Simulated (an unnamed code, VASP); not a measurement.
Ta2N in VASP and in the unnamed code

```
Ta N
1.0
     3.08596    0.00000    0.00000
    -1.54298    2.67252    0.00000
     0.00000    0.00000    5.08967
Ta N
2 1
Direct
  0.66667 0.33333 0.74669
  0.33333 0.66667 0.25331
  0.00000 0.00000 0.00000
```

Alike in both runs: task single point; functional LDA; k mesh 18 × 18 × 10; occupations gaussian, width 0.15 eV; no spin polarisation.

|  | VASP | unnamed code |
| --- | --- | --- |
| version | VASP 6.6.1 | unnamed code |
| potentials or method | VASP PAW LDA potentials, release 64 (Ta_pv, N), cutoff 520 eV | scalar-relativistic, plane waves, PAW |
| valence electrons in the cell | 27 | 31 |

|  | VASP | unnamed code | unnamed code less VASP |
| --- | --- | --- | --- |
| gap on the k mesh at the Fermi level (eV) | none | none | - |
| pressure (GPa) | -19.3 | -20.5 | -1.17 |
| traceless stress, the component that is largest in VASP (GPa) | -6.35 | -6.24 | +0.105 |
| rms of the force components (eV/Å) | 0.052 | 0.072 | +0.0194 |

LDA's correlation is that of Perdew and Zunger in VASP and of Perdew and Wang (1992) in the unnamed code. Atom by atom the forces differ by 0.019 eV/Å (rms over components). A gap of «none» marks a metal or a gap that the smearing closes. VASP's potentials hold 27 valence electrons a cell and the unnamed code's 31, so a difference there can come from the potentials and not from the codes.

Neither program's run includes spin-orbit coupling.

How long it took:

- unnamed code: 15 s of wall time on 2 threads of an Arm Neoverse N1, started by `dft run input.yaml --threads 2 --pin off --max-ram 4096MiB --backend cpu --events-out ev --progress --plain --runs-dir out`.

Each run was timed once on a host shared with other jobs, which can slow it. A time includes anything else that the run computed. The unnamed code was a development build.
